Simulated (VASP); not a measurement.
# AlN in VASP: single point with LDA

Aim: the single point of AlN with LDA.

Program: VASP 6.6.1. These are calculated values, not measurements. Logs are shortened: lines on timing, memory, paths and dates and some standing lists are left out, and cuts for length are marked.

## (1) The cell of the first run

The typed cell holds 16 atoms: a = 6.260 Å, b = 6.260 Å, c = 5.017 Å, α = 90.00°, β = 90.00°, γ = 120.00°.

## (2) Single point, LDA

INCAR

```
SYSTEM = AlN
  PREC = Accurate
  ENCUT = 600
  EDIFF = 1E-6
  ISMEAR = -1
  SIGMA = 0.01
  LREAL = .FALSE.
  LASPH = .TRUE.
  NELM = 120
  ALGO = Normal
  ISIF = 2
  LWAVE = .FALSE.
  LCHARG = .TRUE.
  LELF = .TRUE.
  LVHAR = .TRUE.
  NBANDS = 46
  GGA_COMPAT = .FALSE.
```

KPOINTS

```
Automatic mesh
0
Gamma
  1 1 2
  0.25 0.25 0.25
```

POSCAR

```
AlN
1.0
    6.2595139298      0.0000000601      0.0000000000
   -3.1297570198      5.4208980501      0.0000000000
    0.0000000000      0.0000000000      5.0174032550
Al N
8 8
Direct
    0.3335524029      0.1664661886      0.5000247798
    0.3335524029      0.6664661886      0.5000247798
    0.8335524029      0.1664661886      0.5000247798
    0.8335524029      0.6664661886      0.5000247798
    0.1664661886      0.3335524029      0.0000247798
    0.1664661886      0.8335524029      0.0000247798
    0.6664661886      0.3335524029      0.0000247798
    0.6664661886      0.8335524029      0.0000247798
    0.3319615436      0.1680198649      0.8799752202
    0.1680198649      0.3319615436      0.3799752202
    0.3319615436      0.6680198649      0.8799752202
    0.1680198649      0.8319615436      0.3799752202
    0.8319615436      0.1680198649      0.8799752202
    0.6680198649      0.3319615436      0.3799752202
    0.8319615436      0.6680198649      0.8799752202
    0.6680198649      0.8319615436      0.3799752202
```

Potentials or basis: VASP PAW LDA potentials, release 64 (Al, N).

Run with:

```
cat potpaw_LDA.64/Al/POTCAR potpaw_LDA.64/N/POTCAR > POTCAR
mpirun -np 1 vasp_std > vasp.out
```

OUTCAR:

```text
SYSTEM = AlN
   PREC = Accurate
   ENCUT = 600
   EDIFF = 1E-6
   ISMEAR = -1
   LREAL = .FALSE.
   LASPH = .TRUE.
   NELM = 120
   ISIF = 2

 ion  position               nearest neighbor table
   1  0.334  0.166  0.500-  10 1.89   9 1.91  14 1.91  12 1.91   7 3.09   7 3.09   6 3.09   6 3.09
                             5 3.09   5 3.09   4 3.13   4 3.13   3 3.13   3 3.13   2 3.13   2 3.13
   2  0.334  0.666  0.500-  12 1.89  11 1.91  16 1.91  10 1.91   8 3.09   8 3.09   5 3.09   5 3.09
                             6 3.09   6 3.09   3 3.13   3 3.13   4 3.13   4 3.13   1 3.13   1 3.13
   3  0.834  0.166  0.500-  14 1.89  13 1.91  10 1.91  16 1.91   5 3.09   5 3.09   8 3.09   8 3.09
                             7 3.09   7 3.09   2 3.13   2 3.13   1 3.13   1 3.13   4 3.13   4 3.13
   4  0.834  0.666  0.500-  16 1.89  15 1.91  12 1.91  14 1.91   6 3.09   6 3.09   7 3.09   7 3.09
                             8 3.09   8 3.09   1 3.13   1 3.13   2 3.13   2 3.13   3 3.13   3 3.13
   5  0.166  0.334  0.000-   9 1.89  10 1.91  11 1.91  13 1.91   3 3.09   3 3.09   2 3.09   2 3.09
                             1 3.09   1 3.09   8 3.13   8 3.13   7 3.13   7 3.13   6 3.13   6 3.13
   6  0.166  0.834  0.000-  11 1.89  12 1.91   9 1.91  15 1.91   4 3.09   4 3.09   1 3.09   1 3.09
                             2 3.09   2 3.09   7 3.13   7 3.13   8 3.13   8 3.13   5 3.13   5 3.13
   7  0.666  0.334  0.000-  13 1.89  14 1.91  15 1.91   9 1.91   1 3.09   1 3.09   4 3.09   4 3.09
                             3 3.09   3 3.09   6 3.13   6 3.13   5 3.13   5 3.13   8 3.13   8 3.13
   8  0.666  0.834  0.000-  15 1.89  16 1.91  13 1.91  11 1.91   2 3.09   2 3.09   3 3.09   3 3.09
                             4 3.09   4 3.09   5 3.13   5 3.13   6 3.13   6 3.13   7 3.13   7 3.13
   9  0.332  0.168  0.880-   5 1.89   1 1.91   6 1.91   7 1.91
[... 14 lines left out ...]
 A1 = (   6.2595139298,   0.0000000601,   0.0000000000)
 A2 = (  -3.1297570198,   5.4208980501,   0.0000000000)
 A3 = (   0.0000000000,   0.0000000000,   5.0174032550)

Analysis of symmetry for initial positions (statically):
=====================================================================
 Subroutine PRICEL returns following result:

  LATTYP: Found a hexagonal cell.
 ALAT       =     3.1297569649
 C/A-ratio  =     1.6031287130

  Lattice vectors:

 A1 = (   3.1297569649,   0.0000000301,   0.0000000000)
 A2 = (  -1.5648785099,   2.7104490250,   0.0000000000)
 A3 = (   0.0000000000,   0.0000000000,   5.0174032550)

   4 primitive cells build up your supercell.

 Routine SETGRP: Setting up the symmetry group for a
 hexagonal supercell.

 Subroutine GETGRP returns: Found  2 space group operations
 (whereof  1 operations were pure point group operations)
 out of a pool of 24 trial point group operations.

The static configuration has the point symmetry C_1 .
 The point group associated with its full space group is C_1h.

Analysis of symmetry for dynamics (positions and initial velocities):
=====================================================================
 Subroutine PRICEL returns following result:

  LATTYP: Found a hexagonal cell.
 ALAT       =     3.1297569649
 C/A-ratio  =     1.6031287130

  Lattice vectors:

 A1 = (   3.1297569649,   0.0000000301,   0.0000000000)
 A2 = (  -1.5648785099,   2.7104490250,   0.0000000000)
 A3 = (   0.0000000000,   0.0000000000,   5.0174032550)

   4 primitive cells build up your supercell.

 Routine SETGRP: Setting up the symmetry group for a
 hexagonal supercell.

 Subroutine GETGRP returns: Found  2 space group operations
 (whereof  1 operations were pure point group operations)
 out of a pool of 24 trial point group operations.

The dynamic configuration has the point symmetry C_1 .
 The point group associated with its full space group is C_1h.

 Subroutine INISYM returns: Found  2 space group operations
 (whereof  1 operations are pure point group operations),
 and found     4 'primitive' translations

----------------------------------------------------------------------------------------

                                     Primitive cell

  volume of cell :      42.5629

  direct lattice vectors                    reciprocal lattice vectors
     3.129756965  0.000000030  0.000000000     0.319513625  0.184471282  0.000000000
    -1.564878510  2.710449025  0.000000000    -0.000000004  0.368942557  0.000000000
     0.000000000  0.000000000  5.017403255     0.000000000  0.000000000  0.199306284

  length of vectors
     3.129756965  3.129756966  5.017403255     0.368942557  0.368942557  0.199306284

  position of ions in fractional coordinates (direct lattice)
     0.667104806  0.332932377  0.500024780
     0.332932377  0.667104806  0.000024780
     0.663923087  0.336039730  0.879975220
     0.336039730  0.663923087  0.379975220

  ion indices of the primitive-cell ions
   primitive index   ion index
                 1           1
                 2           5
                 3           9
                 4          10

----------------------------------------------------------------------------------------

 KPOINTS: Automatic mesh

Automatic generation of k-mesh.
 Grid dimensions read from file:
 generate k-points for:    1    1    2

 Generating k-lattice:

  Cartesian coordinates                     Fractional coordinates (reciprocal lattice)
     0.159756813  0.092235641  0.000000000     1.000000000  0.000000000  0.000000000
    -0.000000002  0.184471279  0.000000000     0.000000000  1.000000000  0.000000000
     0.000000000  0.000000000  0.099653142     0.000000000  0.000000000  0.500000000

  Length of vectors
     0.184471279  0.184471279  0.099653142

  Shift w.r.t. Gamma in fractional coordinates (k-lattice)
     0.250000000  0.250000000  0.250000000

 Subroutine IBZKPT returns following result:
 ===========================================

 Found      8 irreducible k-points:

 Following reciprocal coordinates:
            Coordinates               Weight
  0.250000  0.250000  0.125000      2.000000
 -0.250000  0.500000  0.125000      4.000000
  0.500000  0.250000  0.125000      4.000000
 -0.250000 -0.250000  0.125000      2.000000
  0.250000  0.250000 -0.375000      2.000000
 -0.250000  0.500000 -0.375000      4.000000
  0.500000  0.250000 -0.375000      4.000000
 -0.250000 -0.250000 -0.375000      2.000000
   k-points           NKPTS =      8   k-points in BZ     NKDIM =      8   number of bands    NBANDS=     46
   number of dos      NEDOS =    301   number of ions     NIONS =     16
   total plane-waves  NPLWV = 100000
   dimension x,y,z NGX =    50 NGY =   50 NGZ =   40
   dimension x,y,z NGXF=   100 NGYF=  100 NGZF=   80
   ions per type =               8   8
   NGX,Y,Z   is equivalent  to a cutoff of  13.28, 13.28, 13.25 a.u.
   NGXF,Y,Z  is equivalent  to a cutoff of  26.56, 26.56, 26.51 a.u.
 SYSTEM =  AlN
   PREC   = accura    normal or accurate (medium, high low for compatibility)
   ISTART =      0    job   : 0-new  1-cont  2-samecut
   ICHARG =      2    charge: 1-file 2-atom 10-const
   ISPIN  =      1    spin polarized calculation?
   LNONCOLLINEAR =      F non collinear calculations
   LSORBIT =      F    spin-orbit coupling
   LASPH  =      T    aspherical Exc in radial PAW
   ENCUT  =  600.0 eV  44.10 Ry    6.64 a.u.  12.50 12.50 10.02*2*pi/ulx,y,z
   NELM   =    120;   NELMIN=  2; NELMDL= -5     # of ELM steps
   EDIFF  = 0.1E-05   stopping-criterion for ELM
   LREAL  =      F    real-space projection
   EDIFFG = 0.1E-04   stopping-criterion for IOM
   NSW    =      0    number of steps for IOM
   IBRION =     -1    ionic relax: 0-MD 1-quasi-New 2-CG
   NFREE  =      0    steps in history (QN), initial steepest desc. (CG)
   ISIF   =      2    stress and relaxation
   ISYM   =      2    0-nonsym 1-usesym 2-fastsym
   POTIM  = 0.5000    time-step for ionic-motion
   TEBEG  =    0.0;   TEEND  =   0.0 temperature during run
   PSTRESS=    0.0 pullay stress
   NELECT =      64.0000    total number of electrons
   NUPDOWN=      -1.0000    fix difference up-down
   EMIN   =  10.00;   EMAX   =-10.00  energy-range for DOS
   EFERMI =   0.00;   METHOD = LEGACY
   ISMEAR =    -1;   SIGMA  =   0.01  broadening in eV -4-tet -1-fermi 0-gaus
   EFERMI_NEDOS =   21; number of points for ismear=-14 and -15
   IALGO  =     38    algorithm
   IMIX   =      4    mixing-type and parameters
     AMIX     =   0.40;   BMIX     =  1.00
     AMIX_MAG =   1.60;   BMIX_MAG =  1.00
  volume/ion in A,a.u.               =      10.64        71.81
  Fermi-wavevector in a.u.,A,eV,Ry     =   1.181511  2.232733 18.993310  1.395969
  Thomas-Fermi vector in A             =   2.317783
   LORBIT       =      0    0 simple, 1 ext, 2 COOP (PROOUT), +10 PAW based schemes
   GGA     = CA    functional components
   LHFCALC =     F    Hartree Fock is set to
   AEXX    =    0.0000 exact exchange contribution
   IVDW    =     0    specifies the selected vdW correction
   LEPSILON=     F    determine dielectric tensor
   LRPA    =     F    only Hartree local field effects (RPA)
 non-spin polarized calculation
  energy-cutoff  :      600.00
  volume of cell :      170.25
 maximum number of plane-waves:      5678
   NGX = 25   NGY = 25   NGZ = 21

 number of electron      64.0000000 magnetization

 Free energy of the ion-electron system (eV)
  ---------------------------------------------------
  ext. energy  EPLUGINS =         0.00000000
  ---------------------------------------------------
  free energy    TOTEN  =      -132.77298036 eV

  energy without entropy =     -132.77298036  energy(sigma->0) =     -132.77298036

 E-fermi :   5.5593     XC(G=0): -11.1730

 val. band max:        5.2962653415   @ k =  -0.2500  -0.2500   0.1250
 cond. band min:      10.8885168255   @ k =  -0.2500   0.5000   0.1250
 fundamental gap:      5.5922514840
 Fermi energy:         5.5593374780

 k-point     1 :       0.2500    0.2500    0.1250
  band No.  band energies     occupation
      1      -8.6301      2.00000
      2      -7.9787      2.00000
      3      -7.9787      2.00000
      4      -6.9116      2.00000
      5      -6.9081      2.00000
      6      -6.6498      2.00000
[... 365 lines left out ...]
     43      14.3815      0.00000
     44      14.4562      0.00000
 [bands above 44 left out]

------------------------ aborting loop because EDIFF is reached ----------------------------------------

  FORCE on cell =-STRESS in cart. coord.  units (eV):
  Direction    XX          YY          ZZ          XY          YZ          ZX
  --------------------------------------------------------------------------------------
  -------------------------------------------------------------------------------------
  Total       -9.7334441    -10.7136211     -5.2359135     -0.8488581     -0.0035678     -0.0020599
  in kB      -91.5980567   -100.8221616    -49.2733608     -7.9883087     -0.0335756     -0.0193848
  external PRESSURE =     -80.5645264 kB  Pullay stress =       0.0000000 kB

 VOLUME and BASIS-vectors are now :
 -----------------------------------------------------------------------------
  energy-cutoff  :      600.00
  volume of cell :      170.25
      direct lattice vectors                 reciprocal lattice vectors
     6.259513930  0.000000060  0.000000000     0.159756813  0.092235641  0.000000000
    -3.129757020  5.420898050  0.000000000    -0.000000002  0.184471279  0.000000000
     0.000000000  0.000000000  5.017403255     0.000000000  0.000000000  0.199306284

 POSITION                                       TOTAL-FORCE (eV/Angst)
 -----------------------------------------------------------------------------------
      1.56688      0.90240      2.50883         0.111312     -0.066043      0.018956
      0.00200      3.61285      2.50883         0.111312     -0.066043      0.018956
      4.69663      0.90240      2.50883         0.111312     -0.066043      0.018956
      3.13176      3.61285      2.50883         0.111312     -0.066043      0.018956
     -0.00194      1.80815      0.00012        -0.112851      0.063377      0.018956
     -1.56682      4.51860      0.00012        -0.112851      0.063377      0.018956
[... 8 lines left out ...]
      3.11694      3.62127      4.41519         0.176331     -0.100028     -0.018956
      1.57764      4.50998      1.90649        -0.174792      0.102693     -0.018956
 -----------------------------------------------------------------------------------
    total drift:                                0.000001      0.000002      0.003103

  FREE ENERGIE OF THE ION-ELECTRON SYSTEM (eV)
  ---------------------------------------------------
  free  energy   TOTEN  =      -132.7729803559 eV

  energy  without entropy=     -132.7729803559  energy(sigma->0) =     -132.77298036
```

It took 81 s on 1 thread of Intel Xeon (Emerald Rapids), shared host; peak memory 0.26 GiB.

What came out:

```yaml
Free_energy: -132.7730 eV
Pressure: -8.1 GPa
Largest_force: 0.204 eV/Å
Band_gap_on_the_k_mesh: 5.59 eV
```

Forces in eV/Å, atoms in the order of the input:
```
Al   0.111 -0.066  0.019
Al   0.111 -0.066  0.019
Al   0.111 -0.066  0.019
Al   0.111 -0.066  0.019
Al  -0.113  0.063  0.019
Al  -0.113  0.063  0.019
Al  -0.113  0.063  0.019
Al  -0.113  0.063  0.019
N    0.176 -0.100 -0.019
N   -0.175  0.103 -0.019
N    0.176 -0.100 -0.019
N   -0.175  0.103 -0.019
N    0.176 -0.100 -0.019
N   -0.175  0.103 -0.019
N    0.176 -0.100 -0.019
N   -0.175  0.103 -0.019
```

Stress tensor (GPa, compression positive):
```
 -9.16  -0.80   0.00
 -0.80 -10.08   0.00
  0.00   0.00  -4.93
```

Caveat: the k points lie up to 0.58 Å⁻¹ apart; a shifted mesh leaves out Γ, where band edges can lie. A k mesh can miss the band edges.
